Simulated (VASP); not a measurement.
# Pd (Im-3m) in VASP: elastic constants with PBEsol+D3(BJ)

Aim: the elastic constants of Pd with PBEsol+D3(BJ).

Everything below comes from runs of VASP 6.6.1. Logs are shortened: lines on timing, memory, paths and dates and some standing lists are left out, and cuts for length are marked.

## (1) The cell of the first run

It takes space group Im-3m (No. 229, cubic). Conventional cell: a = 3.060 Å, b = 3.060 Å, c = 3.060 Å, α = 90.00°, β = 90.00°, γ = 90.00°. Pd (site symmetry m-3m) has 14 Pd at 2.65 to 3.06 Å within 3.5 Å.

This isn't the form of Pd at room conditions, which is fcc.

## (2) Elastic constants, PBEsol+D3(BJ)

INCAR reads:

```
SYSTEM = Pd
PREC     = Accurate       ! precision mode
ENCUT    = 600            ! plane-wave cutoff, eV
EDIFF    = 1E-8           ! SCF threshold, eV
ISMEAR   = -1             ! smearing method
SIGMA    = 0.1            ! smearing width, eV
LREAL    = .False.        ! projectors in reciprocal space
LASPH    = .True.         ! aspherical terms in the spheres
NELM     = 80             ! most SCF steps
ALGO     = Normal         ! electronic algorithm
ISIF     = 3              ! what is computed and relaxed
LWAVE    = .False.        ! write WAVECAR
LCHARG   = .False.        ! write CHGCAR
GGA      = PS             ! functional
IVDW     = 12             ! dispersion correction
IBRION   = 6              ! ionic algorithm
NFREE    = 2            
POTIM    = 0.015          ! step
NSW      = 1              ! ionic steps
```

KPOINTS reads:

```
regular mesh
0
Gamma
  19 19 19
  0 0 0
```

POSCAR reads:

```
Pd
1.0
    2.6499496494     -0.0000000147     -0.0000000254
   -0.8833165360      2.4983964940     -0.0000000254
   -0.8833165360     -1.2491982103      2.1636748537
Pd
1
Direct
    0.0000000000      0.0000000000      0.0000000000
```

Potentials or basis: VASP PAW PBE potentials, release 64 (Pd).

Command:

```bash
> cat potpaw_PBE.64/Pd/POTCAR > POTCAR
> mpirun -np 1 vasp_std > vasp.out
```

OUTCAR:

```text
SYSTEM = Pd
   PREC = Accurate
   ENCUT = 600
   EDIFF = 1E-8
   ISMEAR = -1
   LREAL = .False.
   LASPH = .True.
   NELM = 80
   ISIF = 3
   GGA = PS
   IVDW = 12
   IBRION = 6
   NFREE = 2
   POTIM = 0.015
   NSW = 1
 IVDW          = 12

 ion  position               nearest neighbor table
   1  0.000  0.000  0.000-

  LATTYP: Found a body centered cubic cell.
 ALAT       =     3.0598982867

  Lattice vectors:

 A1 = (   2.6499496494,  -0.0000000147,  -0.0000000254)
 A2 = (  -0.8833165360,   2.4983964940,  -0.0000000254)
 A3 = (  -0.8833165360,  -1.2491982103,   2.1636748537)

Analysis of symmetry for initial positions (statically):
=====================================================================
 Subroutine PRICEL returns:
 Original cell was already a primitive cell.

 Routine SETGRP: Setting up the symmetry group for a
 body centered cubic supercell.

 Subroutine GETGRP returns: Found 48 space group operations
 (whereof 48 operations were pure point group operations)
 out of a pool of 48 trial point group operations.

The static configuration has the point symmetry O_h .

Analysis of symmetry for dynamics (positions and initial velocities):
=====================================================================
 Subroutine PRICEL returns:
 Original cell was already a primitive cell.

 Routine SETGRP: Setting up the symmetry group for a
 body centered cubic supercell.

 Subroutine GETGRP returns: Found 48 space group operations
 (whereof 48 operations were pure point group operations)
 out of a pool of 48 trial point group operations.

The dynamic configuration has the point symmetry O_h .

 Subroutine INISYM returns: Found 48 space group operations
 (whereof 48 operations are pure point group operations),
 and found     1 'primitive' translations

----------------------------------------------------------------------------------------

                                     Primitive cell

  volume of cell :      14.3249

[... 552 lines left out ...]

 number of electron       9.9999999 magnetization

------------------------ aborting loop because EDIFF is reached ----------------------------------------
[... 73 lines left out ...]
--------------------------------------- Ionic step       15  -------------------------------------------

 number of electron       9.9999999 magnetization

 Free energy of the ion-electron system (eV)
  ---------------------------------------------------
  ext. energy  EPLUGINS =         0.00000000
  ---------------------------------------------------
  free energy    TOTEN  =        -5.92081258 eV

  energy without entropy =       -5.88002873  energy(sigma->0) =       -5.90042065

 E-fermi :  10.1190     XC(G=0): -13.5571

 val. band max:       10.1169612720   @ k =  -0.2105   0.2632   0.1579
 cond. band min:      10.1192063023   @ k =  -0.2105   0.2105   0.2105
 fundamental gap:      0.0022450304
 Fermi energy:        10.1190436375

 k-point     1 :       0.0000    0.0000    0.0000
  band No.  band energies     occupation
      1       2.6601      2.00000
      2       7.0058      2.00000
      3       7.0058      2.00000
      4       7.0058      2.00000
      5       9.1189      1.99991
      6       9.1189      1.99991
      7      29.5013      0.00000
      8      29.5013      0.00000
      9      29.5013      0.00000
[... 308 lines left out ...]
  FREE ENERGIE OF THE ION-ELECTRON SYSTEM (eV)
  ---------------------------------------------------
  free  energy   TOTEN  =        -6.5617640941 eV

  energy  without entropy=       -6.5209802354  energy(sigma->0) =       -6.54137216

 INTERNAL STRAIN TENSORS FROM STRAINED CELLS
 ============================================

 INTERNAL STRAIN TENSOR FOR ION    1 for displacements in x,y,z  (eV/Angst):
          X           Y           Z          XY          YZ          ZX
  --------------------------------------------------------------------------------
  x    -0.00000    -0.00000     0.00000     0.00000     0.00000     0.00000
  y    -0.00000    -0.00000     0.00000     0.00000     0.00000     0.00000
  z     0.00000     0.00000     0.00000     0.00000     0.00000    -0.00000

 INTERNAL STRAIN TENSORS FROM DISPLACED ATOMS
 ============================================

 INTERNAL STRAIN TENSOR FOR ION    1 for displacements in x,y,z  (eV/Angst):
          X           Y           Z          XY          YZ          ZX
  --------------------------------------------------------------------------------
  x     0.00000     0.00000     0.00000     0.00000     0.00000     0.00000
  y     0.00000     0.00000     0.00000     0.00000     0.00000     0.00000
  z     0.00000     0.00000     0.00000     0.00000     0.00000     0.00000

 Eigenvectors and eigenvalues of the dynamical matrix
 ----------------------------------------------------

   1 f/i=    0.000000 THz     0.000000 2PiTHz    0.000000 cm-1     0.000000 meV
             X         Y         Z           dx          dy          dz
      0.000000  0.000000  0.000000     0.221733    0.944316   -0.243107

   2 f/i=    0.000000 THz     0.000000 2PiTHz    0.000000 cm-1     0.000000 meV
             X         Y         Z           dx          dy          dz
      0.000000  0.000000  0.000000    -0.318329   -0.165553   -0.933412

   3 f/i=    0.000000 THz     0.000000 2PiTHz    0.000000 cm-1     0.000000 meV
             X         Y         Z           dx          dy          dz
      0.000000  0.000000  0.000000    -0.921684    0.284356    0.263895

--------------------------------------------------------------------------------------------------------

 ELASTIC MODULI CONTR FROM IONIC RELAXATION (kBar)
 Direction    XX          YY          ZZ          XY          YZ          ZX
 --------------------------------------------------------------------------------
 XX           0.0000      0.0000      0.0000      0.0000      0.0000      0.0000
 YY           0.0000      0.0000      0.0000      0.0000      0.0000      0.0000
 ZZ           0.0000      0.0000      0.0000      0.0000      0.0000      0.0000
 XY           0.0000      0.0000      0.0000      0.0000      0.0000      0.0000
 YZ           0.0000      0.0000      0.0000      0.0000      0.0000      0.0000
 ZX           0.0000      0.0000      0.0000      0.0000      0.0000      0.0000
 --------------------------------------------------------------------------------

 TOTAL ELASTIC MODULI (kBar)
 Direction    XX          YY          ZZ          XY          YZ          ZX
 --------------------------------------------------------------------------------
 XX        3862.2705   1269.9127   1269.9128     -0.0000      0.0000     -0.0000
 YY        1269.9127   3361.0183   1771.1649   -708.8777      0.0000      0.0000
 ZZ        1269.9128   1771.1649   3361.0183    708.8777     -0.0000     -0.0000
 XY          -0.0000   -708.8777    708.8777    293.6745      0.0000      0.0000
 YZ           0.0000      0.0000     -0.0000      0.0000    794.9267    708.8777
 ZX          -0.0000      0.0000     -0.0000      0.0000    708.8777    293.6745
 --------------------------------------------------------------------------------
```

OSZICAR:

```text
N       E                     dE             d eps       ncg     rms          rms(c)
DAV:   1     0.423045724762E+02    0.42305E+02   -0.58647E+03  3984   0.119E+03
DAV:   2    -0.591052542985E+01   -0.48215E+02   -0.46992E+02  4197   0.207E+02
[... 155 lines left out ...]
DAV:   2    -0.592100187818E+01   -0.36496E-02   -0.37319E-02  4136   0.224E+00    0.803E-02
DAV:   3    -0.592080794359E+01    0.19393E-03   -0.12057E-03  4258   0.312E-01    0.526E-03
DAV:   4    -0.592081199896E+01   -0.40554E-05   -0.12355E-05  4717   0.369E-02    0.310E-03
DAV:   5    -0.592081240929E+01   -0.41034E-06   -0.19336E-07  4765   0.436E-03    0.147E-03
DAV:   6    -0.592081258563E+01   -0.17634E-06   -0.26895E-08  4332   0.126E-03    0.430E-05
DAV:   7    -0.592081258382E+01    0.18050E-08   -0.24232E-10  2171   0.187E-04
  15 F= -.65617641E+01 E0= -.65413722E+01  d E =-.407839E-01
```

stdout:

```text
POSCAR found type information on POSCAR Pd
 POSCAR found :  1 types and       1 ions
 scaLAPACK will be used
 -----------------------------------------------------------------------------
|                                                                             |
|                                                                             |
|     You enforced a specific xc type in the INCAR file but a different       |
|     I HOPE YOU KNOW WHAT YOU ARE DOING!                                     |
|                                                                             |
 -----------------------------------------------------------------------------

 LDA part: xc-table for (Slater+PW92), standard interpolation
 POSCAR, INCAR and KPOINTS ok, starting setup
 FFT: planning ... GRIDC
 FFT: planning ... GRID_SOFT
 FFT: planning ... GRID
 WAVECAR not read
 entering main loop
 Found     1 degrees of freedom:
 Adding 6 more for cell shape distortion
 Finite differences POTIM= 0.01500 DOF=   7
 bond charge predicted
 Finite differences progress:
 bond charge predicted
 Finite differences progress:
 bond charge predicted
 Finite differences progress:
 bond charge predicted
 Finite differences progress:
 bond charge predicted
 Finite differences progress:
 bond charge predicted
 Finite differences progress:
 bond charge predicted
 Finite differences progress:
 bond charge predicted
 Finite differences progress:
 bond charge predicted
 Finite differences progress:
 bond charge predicted
 Finite differences progress:
 bond charge predicted
 Finite differences progress:
 bond charge predicted
 Finite differences progress:
 bond charge predicted
 Finite differences progress:
 bond charge predicted
 Finite differences progress:
```

It took 21 min on 1 thread of AMD EPYC 9R45 (Zen 5), shared host; peak memory 1 GiB.

What came out:

* Voigt bulk modulus: 211 GPa
* Dispersion energy per atom: -0.641 eV

Elastic tensor in Voigt notation (GPa, in the Cartesian axes of the cell as first typed):
```
384 125 125   0   0   0
125 334 175   0   0 -71
125 175 334   0   0  71
  0   0   0  79  71   0
  0   0   0  71  29   0
  0 -71  71   0   0  29
```

Clamped-ion elastic tensor (GPa):
```
384 125 125   0   0   0
125 334 175   0   0 -71
125 175 334   0   0  71
  0   0   0  79  71   0
  0   0   0  71  29   0
  0 -71  71   0   0  29
```

On the elastic constants: the cell is under a tension of 2.4 GPa (a pressure of −2.4 GPa), the mean of the first three numbers on the first "in kB" line of OUTCAR. By convention, VASP's IBRION = 6 tables give the curvature of the energy in logarithmic strain, while the moduli and stability follow from the slopes of stress against strain. In a stressed cell the two differ by the pressure in the nine constants of the upper-left block (C11, C12, …, C33). So 2.4 GPa was taken from those nine, and the others, such as C44, are unchanged. That makes C11 384 GPa in place of 386, and the Voigt bulk modulus 211 GPa in place of 213. The table in the OUTCAR excerpt is as VASP printed it.

Caveat: the cell is under stress, which shifts elastic constants; three body term missing; the elastic tensor has a negative eigenvalue, so either the cell is unstable as it stands or the mesh is too thin; the PAW data sets were made with another functional, which shifts forces and pressure a little.
